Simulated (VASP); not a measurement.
# Te2Pb (I-42d) in VASP: single point with PBE

Aim: the single point of Te2Pb with PBE.

Program: VASP 6.6.1. These are calculated values, not measurements. Logs are shortened: lines on timing, memory, paths and dates and some standing lists are left out, and cuts for length are marked.

### 1 The cell of the first run

The structure is tetragonal, space group I-42d (No. 122). Conventional cell: a = 5.553 Å, b = 5.553 Å, c = 15.380 Å, α = 90.00°, β = 90.00°, γ = 90.00°. Pb (site symmetry -4) has 8 Te at 3.25 to 4.09 Å within 4.3 Å. Te (site symmetry 2) has 2 Te at 2.99 Å and 2 Pb at 3.25 Å within 3.9 Å.

### 2 Single point, PBE

Input file INCAR:

```
SYSTEM = Te2Pb
PREC = Accurate
ENCUT = 520
EDIFF = 1E-6
ISMEAR = 0
SIGMA = 0.1
LREAL = .FALSE.
LASPH = .TRUE.
NELM = 60
ALGO = Normal
ISIF = 2
LWAVE = .FALSE.
LCHARG = .FALSE.
GGA = PE
NBANDS = 35
```

Input file KPOINTS:

```
Automatic mesh
0
G
  10 10 10
  0 0 0
```

Input file POSCAR:

```
Te2Pb
1.0
   -2.7764349473      2.7764349473      7.6900430236
    2.7764349473     -2.7764349473      7.6900430236
    2.7764349473      2.7764349473     -7.6900430236
Pb Te
2 4
Direct
    0.7500000000      0.2500000000      0.5000000000
    0.0000000000      0.0000000000      0.0000000000
    0.4759968235      0.6250000000      0.3509968235
    0.3750000000      0.7259968235     -0.1490031765
    0.8750000000      0.5240031765      1.1490031765
    0.2740031765      0.1250000000      0.6490031765
```

Potentials or basis: VASP PAW PBE potentials, release 64 (Pb_d, Te).

Run with:

```bash
> cat potpaw_PBE.64/Pb_d/POTCAR potpaw_PBE.64/Te/POTCAR > POTCAR
> mpirun -np 1 vasp_std > vasp.out
```

OUTCAR:

```text
SYSTEM = Te2Pb
   PREC = Accurate
   ENCUT = 520
   EDIFF = 1E-6
   ISMEAR = 0
   LREAL = .FALSE.
   LASPH = .TRUE.
   NELM = 60
   ISIF = 2
   GGA = PE

 ion  position               nearest neighbor table
   1  0.750  0.250  0.500-   5 3.25   6 3.25   3 3.25   4 3.25
   2  0.000  0.000  0.000-   6 3.25   5 3.25   4 3.25   3 3.25
   3  0.476  0.625  0.351-   6 2.99   6 2.99   2 3.25   1 3.25
   4  0.375  0.726  0.851-   5 2.99   5 2.99   1 3.25   2 3.25
   5  0.875  0.524  0.149-   4 2.99   4 2.99   1 3.25   2 3.25
   6  0.274  0.125  0.649-   3 2.99   3 2.99   2 3.25   1 3.25

  LATTYP: Found a body centered tetragonal cell.
 ALAT       =     5.5528698946
 C/A-ratio  =     2.7697544403

  Lattice vectors:

 A1 = (  -2.7764349473,   2.7764349473,   7.6900430236)
 A2 = (   2.7764349473,  -2.7764349473,   7.6900430236)
 A3 = (   2.7764349473,   2.7764349473,  -7.6900430236)

Analysis of symmetry for initial positions (statically):
=====================================================================
 Subroutine PRICEL returns:
 Original cell was already a primitive cell.

 Routine SETGRP: Setting up the symmetry group for a
 body centered tetragonal supercell.

 Subroutine GETGRP returns: Found  8 space group operations
 (whereof  4 operations were pure point group operations)
 out of a pool of 16 trial point group operations.

The static configuration has the point symmetry S_4 .
 The point group associated with its full space group is D_2d.

Analysis of symmetry for dynamics (positions and initial velocities):
=====================================================================
 Subroutine PRICEL returns:
 Original cell was already a primitive cell.

 Routine SETGRP: Setting up the symmetry group for a
 body centered tetragonal supercell.

 Subroutine GETGRP returns: Found  8 space group operations
 (whereof  4 operations were pure point group operations)
 out of a pool of 16 trial point group operations.

The dynamic configuration has the point symmetry S_4 .
 The point group associated with its full space group is D_2d.

 Subroutine INISYM returns: Found  8 space group operations
 (whereof  4 operations are pure point group operations),
 and found     1 'primitive' translations

[... 102 lines left out ...]
   EDIFF  = 0.1E-05   stopping-criterion for ELM
   LREAL  =      F    real-space projection
   EDIFFG = 0.1E-04   stopping-criterion for IOM
   NSW    =      0    number of steps for IOM
   IBRION =     -1    ionic relax: 0-MD 1-quasi-New 2-CG
   NFREE  =      0    steps in history (QN), initial steepest desc. (CG)
   ISIF   =      2    stress and relaxation
   ISYM   =      2    0-nonsym 1-usesym 2-fastsym
   POTIM  = 0.5000    time-step for ionic-motion
   TEBEG  =    0.0;   TEEND  =   0.0 temperature during run
   PSTRESS=    0.0 pullay stress
   NELECT =      52.0000    total number of electrons
   NUPDOWN=      -1.0000    fix difference up-down
   EMIN   =  10.00;   EMAX   =-10.00  energy-range for DOS
   EFERMI =   0.00;   METHOD = LEGACY
   ISMEAR =     0;   SIGMA  =   0.10  broadening in eV -4-tet -1-fermi 0-gaus
   EFERMI_NEDOS =   21; number of points for ismear=-14 and -15
   IALGO  =     38    algorithm
   IMIX   =      4    mixing-type and parameters
     AMIX     =   0.40;   BMIX     =  1.00
     AMIX_MAG =   1.60;   BMIX_MAG =  1.00
  volume/ion in A,a.u.               =      39.52       266.69
  Fermi-wavevector in a.u.,A,eV,Ry     =   0.987237  1.865607 13.260736  0.974637
  Thomas-Fermi vector in A             =   2.118676
   LORBIT       =      0    0 simple, 1 ext, 2 COOP (PROOUT), +10 PAW based schemes
   GGA     = PE    functional components
   LHFCALC =     F    Hartree Fock is set to
   AEXX    =    0.0000 exact exchange contribution
   IVDW    =     0    specifies the selected vdW correction
   LEPSILON=     F    determine dielectric tensor
   LRPA    =     F    only Hartree local field effects (RPA)
 non-spin polarized calculation
 Gauss-broadening in eV      SIGMA  =   0.10
  energy-cutoff  :      520.00
  volume of cell :      237.12
 maximum number of plane-waves:      6444
   NGX = 33   NGY = 33   NGZ = 33

 number of electron      52.0000007 magnetization

 Free energy of the ion-electron system (eV)
  ---------------------------------------------------
  ext. energy  EPLUGINS =         0.00000000
  ---------------------------------------------------
  free energy    TOTEN  =       -19.74701874 eV

  energy without entropy =      -19.73636033  energy(sigma->0) =      -19.74168954

 E-fermi :   4.7809     XC(G=0):  -8.4717

 val. band max:        4.7762867734   @ k =   0.4000   0.1000   0.1000
 cond. band min:       4.8061150337   @ k =  -0.4000   0.4000   0.4000
 fundamental gap:      0.0298282603
 Fermi energy:         4.7809138014

 k-point     1 :       0.0000    0.0000    0.0000
  band No.  band energies     occupation
      1     -12.7573      2.00000
      2     -12.7573      2.00000
      3     -12.7566      2.00000
      4     -12.7508      2.00000
      5     -12.7482      2.00000
      6     -12.7482      2.00000
[... 901 lines left out ...]
     34       7.6750      0.00000
     35      10.0108      0.00000

 [... further k-points ...]

------------------------ aborting loop because EDIFF is reached ----------------------------------------

  FORCE on cell =-STRESS in cart. coord.  units (eV):
  Direction    XX          YY          ZZ          XY          YZ          ZX
  --------------------------------------------------------------------------------------
  -------------------------------------------------------------------------------------
  Total       -0.0807638     -0.0807638     -0.0109936      0.0000000      0.0000000      0.0000000
  in kB       -0.5457120     -0.5457120     -0.0742822      0.0000000      0.0000000      0.0000000
  external PRESSURE =      -0.3885687 kB  Pullay stress =       0.0000000 kB

 VOLUME and BASIS-vectors are now :
 -----------------------------------------------------------------------------
  energy-cutoff  :      520.00
  volume of cell :      237.12
      direct lattice vectors                 reciprocal lattice vectors
    -2.776434947  2.776434947  7.690043024     0.000000000  0.180087058  0.065019142
     2.776434947 -2.776434947  7.690043024     0.180087058  0.000000000  0.065019142
     2.776434947  2.776434947 -7.690043024     0.180087058  0.180087058  0.000000000

 POSITION                                       TOTAL-FORCE (eV/Angst)
 -----------------------------------------------------------------------------------
      0.00000      2.77643      3.84502         0.000000     -0.000000     -0.000000
      0.00000      0.00000      0.00000         0.000000     -0.000000      0.000000
      1.38822      0.56082      5.76753         0.000000      0.002239      0.000000
      3.33726      1.38822      1.92251         0.002239     -0.000000      0.000000
     -0.56082      1.38822      9.61255        -0.002239     -0.000000      0.000000
      1.38822      2.21561     -1.92251         0.000000     -0.002239      0.000000
 -----------------------------------------------------------------------------------
    total drift:                                0.000001      0.000001      0.000001

  FREE ENERGIE OF THE ION-ELECTRON SYSTEM (eV)
  ---------------------------------------------------
  free  energy   TOTEN  =       -19.7470187385 eV

  energy  without entropy=      -19.7363603343  energy(sigma->0) =      -19.74168954
```

OSZICAR:

```text
N       E                     dE             d eps       ncg     rms          rms(c)
DAV:   1     0.455163585848E+03    0.45516E+03   -0.21288E+04  7140   0.133E+03
DAV:   2     0.318648934887E+02   -0.42330E+03   -0.41000E+03  7521   0.336E+02
DAV:   3    -0.175783296299E+02   -0.49443E+02   -0.48240E+02  9589   0.131E+02
DAV:   4    -0.199916193170E+02   -0.24133E+01   -0.24002E+01  8650   0.325E+01
DAV:   5    -0.200912654095E+02   -0.99646E-01   -0.99624E-01  9605   0.669E+00    0.106E+01
DAV:   6    -0.197554220303E+02    0.33584E+00   -0.54767E-01  9098   0.414E+00    0.698E+00
DAV:   7    -0.197517526280E+02    0.36694E-02   -0.26293E-01  8679   0.187E+00    0.113E+00
DAV:   8    -0.197460489054E+02    0.57037E-02   -0.43466E-02  7689   0.131E+00    0.390E-01
DAV:   9    -0.197466981774E+02   -0.64927E-03   -0.39165E-03  8403   0.329E-01    0.111E-01
DAV:  10    -0.197469382880E+02   -0.24011E-03   -0.45121E-04  9388   0.111E-01    0.430E-02
DAV:  11    -0.197470103244E+02   -0.72036E-04   -0.74503E-05  8014   0.447E-02    0.241E-02
DAV:  12    -0.197470181373E+02   -0.78130E-05   -0.10657E-05  7795   0.154E-02    0.777E-03
DAV:  13    -0.197470187385E+02   -0.60114E-06   -0.23773E-06  6225   0.927E-03
   1 F= -.19747019E+02 E0= -.19741690E+02  d E =-.106584E-01
```

stdout:

```text
POSCAR found type information on POSCAR PbTe
 POSCAR found :  2 types and       6 ions
 scaLAPACK will be used
 LDA part: xc-table for (Slater+PW92), standard interpolation
 POSCAR, INCAR and KPOINTS ok, starting setup
 FFT: planning ... GRIDC
 FFT: planning ... GRID_SOFT
 FFT: planning ... GRID
 WAVECAR not read
 entering main loop
```

Wall time 42 min (1 thread of Intel Xeon 8259CL, shared host); peak memory 1 GiB.

Results:

```
Free energy            : -19.7470 eV
Pressure               : 0.0 GPa
Band gap on the k mesh : zero (bands 26 and 27 overlap by 0.46 eV)
```

Forces in eV/Å, atoms in the order of the input:
```
Pb   0.000  0.000  0.000
Pb   0.000  0.000  0.000
Te   0.000  0.002  0.000
Te   0.002  0.000  0.000
Te  -0.002  0.000  0.000
Te   0.000 -0.002  0.000
```

Levels at points of the mesh, in eV from the Fermi level:
```tsv
k point	band 22	band 23	band 24	band 25	band 26	band 27	band 28	band 29	band 30	band 31
(0.00, 0.00, 0.00)	-2.68	-1.84	-1.49	-1.49	-0.90	0.73	0.73	0.95	1.98	2.30
(0.50, 0.00, 0.00)	-2.30	-2.12	-1.43	-1.05	-0.31	0.27	1.00	1.17	1.22	1.83
(0.50, 0.50, 0.00)	-2.37	-1.86	-1.86	0.09	0.09	0.32	0.32	1.62	1.62	2.33
(0.50, 0.50, 0.50)	-2.72	-1.80	-1.80	-1.60	-1.60	0.87	0.87	1.29	1.29	1.43
```

Caveat: semilocal functionals underestimate gaps, and a narrow one can read as zero; spin-orbit coupling is left out, which moves the levels of the heavy elements.

The gap in the log of VASP goes by the Fermi energy; the results here count the filled bands.